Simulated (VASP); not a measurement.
Here is a VASP 6.6.1 calculation.

File INCAR:

```
SYSTEM = Sn5O8
PREC = Accurate ; ENCUT = 520
EDIFF = 1E-6 ; ISMEAR = 0
SIGMA = 0.1 ; LREAL = .FALSE.
LASPH = .TRUE. ; NELM = 60
ALGO = Normal ; ISIF = 2
LWAVE = .FALSE. ; LCHARG = .FALSE.
GGA = PS ; NBANDS = 71
ISYM = 0
```

KPOINTS

```
Automatic mesh
0
G
  3 4 3
  0 0 0
```

File POSCAR:

```
Sn5O8
1.0
   -0.8282606821      5.9562474170     -0.1715620649
   -5.1832738707      0.8282606821      0.1022102412
   -0.1805026092     -0.3029774707      7.5182239426
Sn O
5 8
Direct
    0.2542510306      0.0382256297      0.7192131621
    0.7071580759      0.8732285354      0.1639672572
    0.2596467920      0.4847760253      0.0820037519
    0.2094847570      0.0174379731      0.3360126705
    0.7724776685      0.0222484466      0.8287661716
    0.4871533638      0.1885872975      0.2689998148
    0.0346551954      0.7285063331      0.2792254830
    0.5859171108      0.8545538988      0.6702388940
    0.9167415794      0.2585162968      0.7035378634
    0.4120241422      0.2632679220      0.8743516828
    0.1316797598      0.7785641788      0.8730324213
    0.4498230930      0.7102604408      0.2033460364
    0.0385234278      0.2654614490      0.1230232503
```

Potentials or basis: VASP PAW PBE potentials, release 64 (Sn_d, O).

Run with:

```console
$ cat potpaw_PBE.64/Sn_d/POTCAR potpaw_PBE.64/O/POTCAR > POTCAR
$ mpirun -np 1 vasp_std > vasp.out
```

Predict the largest force.

0.116 eV/Å.

What does it give for the band gap on the k mesh?

1.65 eV (least direct gap 1.67 eV).

Stress tensor (GPa, compression positive):
```
 0.35 -0.14 -0.06
-0.14  0.53 -0.02
-0.06 -0.02  0.16
```

Caveat: the cell differs from its parent crystal (atoms taken out, then relaxed in part); the PAW data sets were made with another functional, which shifts forces and pressure a little; spin-orbit coupling is left out, which moves the levels of the heavy elements. A k mesh can miss the band edges.

The PBEsol single point behind this (13 atoms in its input) took 8.1 min (wall time) on one MPI rank of Intel Xeon 8481C. The host was shared with other jobs.
